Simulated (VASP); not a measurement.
Wanted: the native input for a VASP 6.6.1 run.

```
Task                   : single point
Functional             : PBE
Potentials or basis    : VASP PAW PBE potentials, release 64 (Si, C)
Cutoff                 : 600 eV
k mesh                 : 4 × 4 × 4
Occupations            : gaussian, width 0.1 eV
Spin                   : no spin polarisation
Dipole correction      : no
Further INCAR settings : ALGO = Normal; EDIFF = 1e-06; NBANDS = 21
```

The structure of SiC5 lies in POSCAR:

```
SiC5
1.0
    0.0000000000      3.5414572600      3.5414572600
    3.5414572600      0.0000000000      3.5414572600
    3.5414572600      3.5414572600      0.0000000000
Si C
1 5
Direct
    0.0000000000      0.0000000000      0.0000000000
    0.2500000000      0.2500000000      0.2500000000
    0.1250000000      0.6250000000      0.6250000000
    0.6250000000      0.6250000000      0.6250000000
    0.6250000000      0.1250000000      0.6250000000
    0.6250000000      0.6250000000      0.1250000000
```

The cell was generated, and may not be a known phase.

One way to write it, as run:

INCAR

```
  ALGO = Normal
  EDIFF = 1E-6
  ENCUT = 600
  GGA = PE
  GGA_COMPAT = False
  ISIF = 2
  ISMEAR = 0
  LASPH = True
  LCHARG = False
  LREAL = False
  LWAVE = False
  NBANDS = 21
  NELM = 120
  PREC = Accurate
  SIGMA = 0.1
```

KPOINTS

```
k-points
0
Gamma
  4 4 4
```

Potentials or basis: VASP PAW PBE potentials, release 64 (Si, C).

The run is started by

```console
$ cat potpaw_PBE.64/Si/POTCAR potpaw_PBE.64/C/POTCAR > POTCAR
$ mpirun -np 1 vasp_std > vasp.out
```

It gave:

```json
{
  "Pressure": "-24.3 GPa",
  "Band gap on the k mesh": "zero (bands 12 and 13 overlap by 1.11 eV)"
}
```

Caveat: the k points lie up to 0.38 Å⁻¹ apart, too coarse for converged energies and pressures of a metal.

Run time: 34 s on 1 thread of Intel Xeon 8481C (shared host), peak memory 0.23 GiB.
